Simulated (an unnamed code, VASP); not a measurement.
Two plane-wave programs on Ge

```
Ge
1.0
     3.99759    0.00000    0.00000
    -1.99879    3.46201    0.00000
     0.00000    0.00000    6.59938
Ge
4
Direct
  0.33333 0.66667 0.93710
  0.66667 0.33333 0.43710
  0.33333 0.66667 0.56290
  0.66667 0.33333 0.06290
```

Alike in both runs: task relaxation of cell and atoms; functional PBE; k mesh 8 × 8 × 4; occupations fermi-dirac, width 0.05 eV; no spin polarisation.

|  | VASP | unnamed code |
| --- | --- | --- |
| version | VASP 6.6.1 | unnamed code |
| potentials or method | VASP PAW PBE potentials, release 64 (Ge_d) | unnamed-code PAW |
| plane-wave cutoff (eV) | 600 | 420 |
| valence electrons in the cell | 56 | 56 |

VASP gave:

```
gap on the k mesh at the Fermi level, each at its own relaxed structure (eV)  : 0.11
relaxed volume (Å³/atom)                                                      : 23.89
relaxed length of the cell vector where the two differ most in proportion (Å) : 4.062
```

Task: Estimate the unnamed code's values.

Result: gap on the k mesh at the Fermi level, each at its own relaxed structure (eV): 0.10; relaxed volume (Å³/atom): 23.89; relaxed length of the cell vector where the two differ most in proportion (Å): 4.062.

Noted on the unnamed code's run: the plane-wave basis is chosen anew once the cell has moved, so the energies of steps on either side of that aren't comparable.

Cost of the runs:

|  | VASP | unnamed code |
| --- | --- | --- |
| wall time | not given | 19 s |
| run on | 1 core | 1 thread |
| processor | Intel Xeon 8259CL | Intel Xeon at 2.3 GHz |
| launch command | `mpirun -np 1 vasp_std > vasp.out` | `dft run input.yaml --threads 1 --pin off --max-ram 3584MiB --backend cpu --events-out ev --progress --plain --runs-dir out` |

Each time is that of a single run on a host shared with other jobs, which can slow it. The unnamed code's time covers its whole relaxation, of 6 steps. The unnamed code was a development build.
